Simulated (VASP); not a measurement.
Set up this calculation in VASP 6.6.1, as the native input.

- Task: single point
- Functional: PBE
- Potentials or basis: VASP PAW PBE potentials, release 64 (W_sv, O)
- Cutoff: 600 eV
- k mesh: 5 × 5 × 5
- Occupations: gaussian, width 0.2 eV
- Spin: no spin polarisation
- Dipole correction: no
- Further INCAR settings: ALGO = Normal; EDIFF = 1e-06; NBANDS = 24

The structure of W2O lies in POSCAR:

```
W2O
1.0
    3.1299488022      0.0000000000      0.0000000000
    0.0000000000      2.6372107996      2.7149443236
    0.0000000000     -2.6372107996      2.7149443236
W O
2 1
Direct
    0.5000000000      0.8052423934      0.2983340898
    0.5000000000      0.2983340898      0.8052423934
    0.0000000000      0.5517259168      0.5517259168
```

The cell was generated, and may not be a known phase.

These files were run (other wordings do the same):

INCAR

```
PREC = Accurate
ENCUT = 600
EDIFF = 1E-6
ISMEAR = 0
SIGMA = 0.2
LREAL = F
LASPH = T
NELM = 120
ALGO = Normal
ISIF = 2
LWAVE = F
LCHARG = T
GGA = PE
LELF = T
LVHAR = T
NBANDS = 24
GGA_COMPAT = F
```

KPOINTS

```
regular mesh
0
Gamma
  5 5 5
```

Potentials or basis: VASP PAW PBE potentials, release 64 (W_sv, O).

The run is started by

```sh
$ cat potpaw_PBE.64/W_sv/POTCAR potpaw_PBE.64/O/POTCAR > POTCAR
$ mpirun -np 1 vasp_std > vasp.out
```

Results of the run:

```
Pressure               : 1.3 GPa
Largest force          : 0.117 eV/Å
Band gap on the k mesh : zero (bands 17 and 18 overlap by 1.03 eV)
```

Caveat: the k points lie up to 0.40 Å⁻¹ apart, too coarse for converged energies and pressures of a metal; spin-orbit coupling is left out, which moves the levels of the heavy elements.

Run time: 22 s on 1 thread of Intel Xeon 8481C (shared host), peak memory 0.18 GiB.
